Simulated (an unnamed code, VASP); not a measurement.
Two plane-wave programs on In3GaN4

File INCAR:

```
SYSTEM = In3GaN4
PREC = Accurate
ENCUT = 600
EDIFF = 1E-7
ISMEAR = 0
SIGMA = 0.1
LREAL = .FALSE.
LASPH = .TRUE.
NELM = 120
ALGO = Normal
ISIF = 3
LWAVE = .FALSE.
LCHARG = .FALSE.
GGA = PS
IBRION = 2
NSW = 80
EDIFFG = -0.05
GGA_COMPAT = .FALSE.
NELMIN = 4
```

KPOINTS

```
regular mesh
0
G
  4 6 4
  0 0 0
```

The input POSCAR:

```
In3GaN4
1.0
    5.3040649892      0.0000000000      0.0001209338
    0.0000000000      3.2918446152      0.0000000000
   -0.0034035154      0.0000000000      5.6980084823
In Ga N
3 1 4
Direct
    0.5002300423      0.5000000000      0.1673295664
    0.0009207036      0.5000000000      0.8348055932
    0.0010880650      0.0000000000      0.3316926342
    0.4994217138      0.0000000000      0.6662009016
    0.1111724737      0.0000000000      0.6663292503
    0.1224543238      0.5000000000      0.1671578647
    0.6251234799      0.5000000000      0.8401923551
    0.6231881979      0.0000000000      0.3262928345
```

Input for the unnamed code:

```yaml
crystal:
  lattice:
    - [5.3040649892, 0.0, 0.0001209338]
    - [0.0, 3.2918446152, 0.0]
    - [-0.0034035154, 0.0, 5.6980084823]
  atoms:
    - { symbol: In, position: [0.5002300423, 0.5, 0.1673295664] }
    - { symbol: In, position: [0.0009207036, 0.5, 0.8348055932] }
    - { symbol: In, position: [0.001088065, 0.0, 0.3316926342] }
    - { symbol: Ga, position: [0.4994217138, 0.0, 0.6662009016] }
    - { symbol: "N", position: [0.1111724737, 0.0, 0.6663292503] }
    - { symbol: "N", position: [0.1224543238, 0.5, 0.1671578647] }
    - { symbol: "N", position: [0.6251234799, 0.5, 0.8401923551] }
    - { symbol: "N", position: [0.6231881979, 0.0, 0.3262928345] }
basis:
  ecutwfc: 420
kpoints:
  mp_grid: { grid: [4, 6, 4] }
hamiltonian:
  xc: pbesol
scf:
  occupations: { method: gaussian, width: 0.1 }
output:
  forces: true
  stress: true
  eigenvalues: true
relax:
  adjacent_minimum: "off"
  f_tol: 0.05
  max_steps: 60
  cell: { stress_tol: 0.5 }
```

Alike in both runs: task relaxation of cell and atoms; functional PBEsol; k mesh 4 × 6 × 4; occupations gaussian, width 0.1 eV; no spin polarisation.

|  | VASP | unnamed code |
| --- | --- | --- |
| version | VASP 6.6.1 | unnamed code |
| potentials or method | VASP PAW PBE potentials, release 64 (In_d, Ga_d, N) | scalar-relativistic, plane waves, PAW |
| plane-wave cutoff (eV) | 600 | 420 |
| valence electrons in the cell | 72 | 72 |

The unnamed code gave:

- gap on the k mesh at the Fermi level, each at its own relaxed structure (eV): none
- relaxed volume (Å³/atom): 14.37
- relaxed length of the cell vector where the two differ most in proportion (Å): 3.439

**Question.** Estimate VASP's values.

**Answer.** gap on the k mesh at the Fermi level, each at its own relaxed structure (eV): none; relaxed volume (Å³/atom): 14.39; relaxed length of the cell vector where the two differ most in proportion (Å): 3.441.

VASP's potentials were made for PBE, not for PBEsol. A gap of «none» marks a metal or a gap that the smearing closes.

Noted on VASP's run: the volume moved by over 15 %.

Cost of the runs:

|  | unnamed code | VASP |
| --- | --- | --- |
| wall time | 21 s | not given |
| run on | 2 threads | 1 core |
| processor | AMD EPYC 9R45 (Zen 5) | virtual AMD Turin |
| launch command | `dft run input.yaml --threads 2 --pin off --max-ram 5120MiB --backend cpu --events-out ev --progress --plain --runs-dir out` | `mpirun -np 1 vasp_std > vasp.out` |

Each time is that of a single run on a shared host, so it is rough. The unnamed code's time covers its whole relaxation, of 8 steps. The unnamed code was a development build. These times show the scale of the cost.
